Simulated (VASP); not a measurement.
MgI2, 3 atoms in the cell. The cell holds a sheet with vacuum, 3 atoms: a = 4.131 Å, b = 4.131 Å, c = 30.600 Å, α = 90.00°, β = 90.00°, γ = 120.00°. 

```yaml
Program: VASP 6.6.1
Task: single point
Functional: PBE
Dispersion: D3(BJ)
Potentials_or_basis: VASP PAW PBE potentials, release 64 (I, Mg)
Cutoff: 520 eV
k_mesh: 12 × 12 × 1
Occupations: gaussian, width 0.03 eV
Spin: no spin polarisation
Dipole_correction: yes
Further_INCAR_settings: ALGO = Normal; EDIFF = 1e-06; NBANDS = 15; NELMDL = -8
```

Potentials or basis: VASP PAW PBE potentials, release 64 (I, Mg).

Command:

```bash
$ cat potpaw_PBE.64/I/POTCAR potpaw_PBE.64/Mg/POTCAR > POTCAR
$ mpirun -np 1 vasp_std > vasp.out
```

Hardware: 1 thread of Intel Xeon 8481C (shared host).

Problem. Estimate the wall time of this run.

Solution. Run time: 5.9 min on 1 thread of Intel Xeon 8481C, on a shared host, peak memory 0.59 GiB. Counts: scf iterations 23, k points 19.
